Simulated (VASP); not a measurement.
# SnTe3 (Fm-3m) in VASP: further runs

Runs on SnTe3. Level: PBE. Tasks: single point, relaxation of cell and atoms.

Everything below comes from runs of VASP 6.6.1. Logs are shortened: lines on timing, memory, paths and dates and some standing lists are left out, and cuts for length are marked.

## (1) The cell of the first run

Symmetry: Fm-3m, No. 225, cubic system. The conventional cell has a = 7.722 Å, b = 7.722 Å, c = 7.722 Å, α = 90.00°, β = 90.00°, γ = 90.00°. Sn (site symmetry m-3m) has 14 Te at 3.34 to 3.86 Å within 4.4 Å. Within 4.4 Å of Te (site symmetry -43m) lie 4 Sn at 3.34 Å and 10 Te at 3.34 to 3.86 Å. Within 4.4 Å of Te (site symmetry m-3m) lie 8 Te at 3.34 Å and 6 Sn at 3.86 Å.

## (2) Single point, PBE

INCAR

```
SYSTEM = SnTe3
PREC = Accurate
ENCUT = 520
EDIFF = 1E-6
ISMEAR = 0
SIGMA = 0.1
LREAL = .False.
LASPH = .True.
NELM = 60
ALGO = Normal
ISIF = 2
LWAVE = .False.
LCHARG = .True.
GGA = PE
LELF = .True.
LVHAR = .True.
NBANDS = 24
```

KPOINTS

```
Automatic mesh
0
Gamma
  4 4 4
  0 0 0
```

POSCAR

```
SnTe3
1.0
    0.0000000000      3.8612189300      3.8612189300
    3.8612189300      0.0000000000      3.8612189300
    3.8612189300      3.8612189300      0.0000000000
Sn Te
1 3
Direct
    0.0000000000      0.0000000000      0.0000000000
    0.2500000000      0.2500000000      0.2500000000
    0.7500000000      0.7500000000      0.7500000000
    0.5000000000      0.5000000000      0.5000000000
```

Potentials or basis: VASP PAW PBE potentials, release 64 (Sn_d, Te).

Started as:

```console
cat potpaw_PBE.64/Sn_d/POTCAR potpaw_PBE.64/Te/POTCAR > POTCAR
mpirun -np 1 vasp_std > vasp.out
```

OUTCAR:

```text
SYSTEM = SnTe3
   PREC = Accurate
   ENCUT = 520
   EDIFF = 1E-6
   ISMEAR = 0
   LREAL = .False.
   LASPH = .True.
   NELM = 60
   ISIF = 2
   GGA = PE

 ion  position               nearest neighbor table
   1  0.000  0.000  0.000-   2 3.34   3 3.34   3 3.34   3 3.34   3 3.34   2 3.34   2 3.34   2 3.34

   2  0.250  0.250  0.250-   1 3.34   4 3.34   1 3.34   1 3.34   1 3.34   4 3.34   4 3.34   4 3.34

   3  0.750  0.750  0.750-   1 3.34   4 3.34   4 3.34   4 3.34   4 3.34   1 3.34   1 3.34   1 3.34

   4  0.500  0.500  0.500-   2 3.34   3 3.34   2 3.34   2 3.34   2 3.34   3 3.34   3 3.34   3 3.34

  LATTYP: Found a face centered cubic cell.
 ALAT       =     7.7224378600

  Lattice vectors:

 A1 = (   0.0000000000,   3.8612189300,   3.8612189300)
 A2 = (   3.8612189300,   0.0000000000,   3.8612189300)
 A3 = (   3.8612189300,   3.8612189300,   0.0000000000)

Analysis of symmetry for initial positions (statically):
=====================================================================
 Subroutine PRICEL returns:
 Original cell was already a primitive cell.

 Routine SETGRP: Setting up the symmetry group for a
 face centered cubic supercell.

 Subroutine GETGRP returns: Found 48 space group operations
 (whereof 48 operations were pure point group operations)
 out of a pool of 48 trial point group operations.

The static configuration has the point symmetry O_h .

Analysis of symmetry for dynamics (positions and initial velocities):
=====================================================================
 Subroutine PRICEL returns:
 Original cell was already a primitive cell.

 Routine SETGRP: Setting up the symmetry group for a
 face centered cubic supercell.

 Subroutine GETGRP returns: Found 48 space group operations
 (whereof 48 operations were pure point group operations)
 out of a pool of 48 trial point group operations.

The dynamic configuration has the point symmetry O_h .

 Subroutine INISYM returns: Found 48 space group operations
 (whereof 48 operations are pure point group operations),
 and found     1 'primitive' translations

----------------------------------------------------------------------------------------

                                     Primitive cell

  volume of cell :     115.1339

  direct lattice vectors                    reciprocal lattice vectors
     0.000000000  3.861218930  3.861218930    -0.129492787  0.129492787  0.129492787
     3.861218930  0.000000000  3.861218930     0.129492787 -0.129492787  0.129492787
     3.861218930  3.861218930  0.000000000     0.129492787  0.129492787 -0.129492787

  length of vectors
     5.460588178  5.460588178  5.460588178     0.224288086  0.224288086  0.224288086

  position of ions in fractional coordinates (direct lattice)
     0.000000000  0.000000000  0.000000000
     0.250000000  0.250000000  0.250000000
     0.750000000  0.750000000  0.750000000
     0.500000000  0.500000000  0.500000000

  ion indices of the primitive-cell ions
   primitive index   ion index
                 1           1
                 2           2
                 3           3
                 4           4

----------------------------------------------------------------------------------------

 KPOINTS: Automatic mesh

Automatic generation of k-mesh.
 Grid dimensions read from file:
 generate k-points for:    4    4    4

 Generating k-lattice:

  Cartesian coordinates                     Fractional coordinates (reciprocal lattice)
    -0.032373197  0.032373197  0.032373197     0.250000000  0.000000000  0.000000000
     0.032373197 -0.032373197  0.032373197     0.000000000  0.250000000  0.000000000
     0.032373197  0.032373197 -0.032373197     0.000000000  0.000000000  0.250000000

  Length of vectors
     0.056072022  0.056072022  0.056072022

  Shift w.r.t. Gamma in fractional coordinates (k-lattice)
     0.000000000  0.000000000  0.000000000

 Subroutine IBZKPT returns following result:
 ===========================================

 Found      8 irreducible k-points:

 Following reciprocal coordinates:
            Coordinates               Weight
  0.000000  0.000000  0.000000      1.000000
  0.250000  0.000000  0.000000      8.000000
  0.500000  0.000000  0.000000      4.000000
  0.250000  0.250000  0.000000      6.000000
  0.500000  0.250000  0.000000     24.000000
 -0.250000  0.250000  0.000000     12.000000
  0.500000  0.500000  0.000000      3.000000
 -0.250000  0.500000  0.250000      6.000000
   k-points           NKPTS =      8   k-points in BZ     NKDIM =      8   number of bands    NBANDS=     24
   number of dos      NEDOS =    301   number of ions     NIONS =      4
   total plane-waves  NPLWV =  74088
   dimension x,y,z NGX =    42 NGY =   42 NGZ =   42
   dimension x,y,z NGXF=    84 NGYF=   84 NGZF=   84
   ions per type =               1   3
   NGX,Y,Z   is equivalent  to a cutoff of  12.79, 12.79, 12.79 a.u.
   NGXF,Y,Z  is equivalent  to a cutoff of  25.57, 25.57, 25.57 a.u.
 SYSTEM =  SnTe3
   PREC   = accura    normal or accurate (medium, high low for compatibility)
   ISTART =      0    job   : 0-new  1-cont  2-samecut
   ICHARG =      2    charge: 1-file 2-atom 10-const
   ISPIN  =      1    spin polarized calculation?
   LNONCOLLINEAR =      F non collinear calculations
   LSORBIT =      F    spin-orbit coupling
   LASPH  =      T    aspherical Exc in radial PAW
   ENCUT  =  520.0 eV  38.22 Ry    6.18 a.u.  10.15 10.15 10.15*2*pi/ulx,y,z
   NELM   =     60;   NELMIN=  2; NELMDL= -5     # of ELM steps
   EDIFF  = 0.1E-05   stopping-criterion for ELM
   LREAL  =      F    real-space projection
   EDIFFG = 0.1E-04   stopping-criterion for IOM
   NSW    =      0    number of steps for IOM
   IBRION =     -1    ionic relax: 0-MD 1-quasi-New 2-CG
   NFREE  =      0    steps in history (QN), initial steepest desc. (CG)
   ISIF   =      2    stress and relaxation
   ISYM   =      2    0-nonsym 1-usesym 2-fastsym
   POTIM  = 0.5000    time-step for ionic-motion
   TEBEG  =    0.0;   TEEND  =   0.0 temperature during run
   PSTRESS=    0.0 pullay stress
   NELECT =      32.0000    total number of electrons
   NUPDOWN=      -1.0000    fix difference up-down
   EMIN   =  10.00;   EMAX   =-10.00  energy-range for DOS
   EFERMI =   0.00;   METHOD = LEGACY
   ISMEAR =     0;   SIGMA  =   0.10  broadening in eV -4-tet -1-fermi 0-gaus
   EFERMI_NEDOS =   21; number of points for ismear=-14 and -15
   IALGO  =     38    algorithm
   IMIX   =      4    mixing-type and parameters
     AMIX     =   0.40;   BMIX     =  1.00
     AMIX_MAG =   1.60;   BMIX_MAG =  1.00
  volume/ion in A,a.u.               =      28.78       194.24
  Fermi-wavevector in a.u.,A,eV,Ry     =   1.068375  2.018936 15.530033  1.141425
  Thomas-Fermi vector in A             =   2.204021
   LORBIT       =      0    0 simple, 1 ext, 2 COOP (PROOUT), +10 PAW based schemes
   GGA     = PE    functional components
   LHFCALC =     F    Hartree Fock is set to
   AEXX    =    0.0000 exact exchange contribution
   IVDW    =     0    specifies the selected vdW correction
   LEPSILON=     F    determine dielectric tensor
   LRPA    =     F    only Hartree local field effects (RPA)
 non-spin polarized calculation
 Gauss-broadening in eV      SIGMA  =   0.10
  energy-cutoff  :      520.00
  volume of cell :      115.13
 maximum number of plane-waves:      3138
 NGX is ok and might be reduce to    42

 number of electron      31.9999997 magnetization

 Free energy of the ion-electron system (eV)
  ---------------------------------------------------
  ext. energy  EPLUGINS =         0.00000000
  ---------------------------------------------------
  free energy    TOTEN  =       -12.63755964 eV

  energy without entropy =      -12.60566041  energy(sigma->0) =      -12.62161003

 E-fermi :   7.7714     XC(G=0): -10.0331

 val. band max:        7.7690884034   @ k =   0.5000   0.5000   0.0000
 cond. band min:       7.8172203933   @ k =   0.5000   0.2500   0.0000
 fundamental gap:      0.0481319899
 Fermi energy:         7.7713735070

 k-point     1 :       0.0000    0.0000    0.0000
  band No.  band energies     occupation
      1     -13.9092      2.00000
      2     -13.9092      2.00000
      3     -13.9092      2.00000
      4     -13.9052      2.00000
      5     -13.9052      2.00000
      6      -5.7477      2.00000
[... 16 lines left out ...]
     23      11.8032      0.00000
     24      17.8896      0.00000

 k-point     2 :       0.2500    0.0000    0.0000
  band No.  band energies     occupation
      1     -13.9097      2.00000
      2     -13.9088      2.00000
      3     -13.9088      2.00000
      4     -13.9052      2.00000
      5     -13.9052      2.00000
      6      -5.3646      2.00000
[... 16 lines left out ...]
     23      12.3246      0.00000
     24      16.6085      0.00000

 k-point     3 :       0.5000    0.0000    0.0000
  band No.  band energies     occupation
      1     -13.9102      2.00000
      2     -13.9085      2.00000
      3     -13.9085      2.00000
      4     -13.9052      2.00000
      5     -13.9052      2.00000
      6      -4.5994      2.00000
[... 16 lines left out ...]
     23      15.4024      0.00000
     24      15.4118      0.00000

 k-point     4 :       0.2500    0.2500    0.0000
  band No.  band energies     occupation
      1     -13.9103      2.00000
      2     -13.9084      2.00000
      3     -13.9084      2.00000
      4     -13.9056      2.00000
      5     -13.9050      2.00000
      6      -5.2346      2.00000
[... 16 lines left out ...]
     23      13.8839      0.00000
     24      15.8662      0.00000

 k-point     5 :       0.5000    0.2500    0.0000
  band No.  band energies     occupation
      1     -13.9103      2.00000
      2     -13.9085      2.00000
      3     -13.9080      2.00000
      4     -13.9057      2.00000
      5     -13.9050      2.00000
      6      -4.4616      2.00000
[... 16 lines left out ...]
     23      14.3023      0.00000
     24      15.1197      0.00000

 k-point     6 :      -0.2500    0.2500    0.0000
  band No.  band energies     occupation
      1     -13.9096      2.00000
      2     -13.9091      2.00000
      3     -13.9084      2.00000
      4     -13.9053      2.00000
      5     -13.9053      2.00000
      6      -4.7754      2.00000
[... 16 lines left out ...]
     23      14.8844      0.00000
     24      15.0702      0.00000

 k-point     7 :       0.5000    0.5000    0.0000
  band No.  band energies     occupation
      1     -13.9115      2.00000
      2     -13.9076      2.00000
      3     -13.9076      2.00000
      4     -13.9061      2.00000
      5     -13.9048      2.00000
      6      -3.8821      2.00000
[... 16 lines left out ...]
     23      13.2289      0.00000
     24      13.3229      0.00000

 k-point     8 :      -0.2500    0.5000    0.2500
  band No.  band energies     occupation
      1     -13.9095      2.00000
      2     -13.9095      2.00000
      3     -13.9076      2.00000
      4     -13.9058      2.00000
      5     -13.9051      2.00000
      6      -3.8566      2.00000
[... 16 lines left out ...]
     23      14.4623      0.00000
     24      14.7838      0.00000

------------------------ aborting loop because EDIFF is reached ----------------------------------------

  FORCE on cell =-STRESS in cart. coord.  units (eV):
  Direction    XX          YY          ZZ          XY          YZ          ZX
  --------------------------------------------------------------------------------------
  -------------------------------------------------------------------------------------
  Total        0.2221334      0.2221334      0.2221334      0.0000000      0.0000000      0.0000000
  in kB        3.0911578      3.0911578      3.0911578      0.0000000      0.0000000      0.0000000
  external PRESSURE =       3.0911578 kB  Pullay stress =       0.0000000 kB

 VOLUME and BASIS-vectors are now :
 -----------------------------------------------------------------------------
  energy-cutoff  :      520.00
  volume of cell :      115.13
      direct lattice vectors                 reciprocal lattice vectors
     0.000000000  3.861218930  3.861218930    -0.129492787  0.129492787  0.129492787
     3.861218930  0.000000000  3.861218930     0.129492787 -0.129492787  0.129492787
     3.861218930  3.861218930  0.000000000     0.129492787  0.129492787 -0.129492787

 POSITION                                       TOTAL-FORCE (eV/Angst)
 -----------------------------------------------------------------------------------
      0.00000      0.00000      0.00000         0.000000      0.000000      0.000000
      1.93061      1.93061      1.93061         0.000000      0.000000      0.000000
      5.79183      5.79183      5.79183        -0.000000     -0.000000     -0.000000
      3.86122      3.86122      3.86122         0.000000      0.000000      0.000000
 -----------------------------------------------------------------------------------
    total drift:                               -0.000000      0.000000      0.000000

  FREE ENERGIE OF THE ION-ELECTRON SYSTEM (eV)
  ---------------------------------------------------
  free  energy   TOTEN  =       -12.6375596376 eV

  energy  without entropy=      -12.6056604135  energy(sigma->0) =      -12.62161003
```

Run time: 16 s. Hardware: 1 thread of Intel Xeon 6975P-C (Granite Rapids), shared host; peak memory 0.25 GiB.

Results:

```
Free energy            : -12.6376 eV
Pressure               : 0.3 GPa
Band gap on the k mesh : zero (bands 16 and 17 overlap by 2.21 eV)
```

Caveat: spin-orbit coupling is left out, which moves the levels of the heavy elements.

## (3) Single point, PBE

INCAR

```
SYSTEM = SnTe3
PREC = Accurate
ENCUT = 520
EDIFF = 1E-6
ISMEAR = 0
SIGMA = 0.1
LREAL = .FALSE.
LASPH = .TRUE.
NELM = 80
ALGO = Normal
ISIF = 2
LWAVE = .FALSE.
LCHARG = .FALSE.
GGA = PE
NBANDS = 24
```

KPOINTS

```
regular mesh
0
G
  10 10 10
  0 0 0
```

POSCAR is that of step 2.

Potentials or basis: VASP PAW PBE potentials, release 64 (Sn_d, Te).

Started as:

```console
cat potpaw_PBE.64/Sn_d/POTCAR potpaw_PBE.64/Te/POTCAR > POTCAR
mpirun -np 1 vasp_std > vasp.out
```

Run time: 85 s. Hardware: 1 thread of Intel Xeon 6975P-C (Granite Rapids), shared host; peak memory 0.33 GiB.

The run converged. Its results:

```
Free energy            : -12.6412 eV
Pressure               : -0.1 GPa
Band gap on the k mesh : zero (bands 16 and 17 overlap by 2.23 eV)
```

Levels at points of the mesh, in eV from the Fermi level:
| k point | band 12 | band 13 | band 14 | band 15 | band 16 | band 17 | band 18 | band 19 | band 20 | band 21 |
| --- | --- | --- | --- | --- | --- | --- | --- | --- | --- | --- |
| (0.00, 0.00, 0.00) | -3.17 | -3.15 | -3.15 | -3.15 | -1.70 | -1.70 | -1.70 | 3.22 | 3.22 | 4.22 |
| (0.50, 0.00, 0.00) | -3.29 | -3.29 | -1.88 | -1.80 | 0.52 | 0.52 | 1.41 | 1.94 | 1.94 | 3.47 |
| (0.50, 0.50, 0.00) | -1.40 | -0.82 | -0.46 | -0.46 | 0.16 | 0.32 | 0.32 | 2.25 | 3.42 | 3.42 |

Caveat: spin-orbit coupling is left out, which moves the levels of the heavy elements.

(Part 1 of 2 ends here.)

The gap in the log of VASP goes by the Fermi energy; the results here count the filled bands.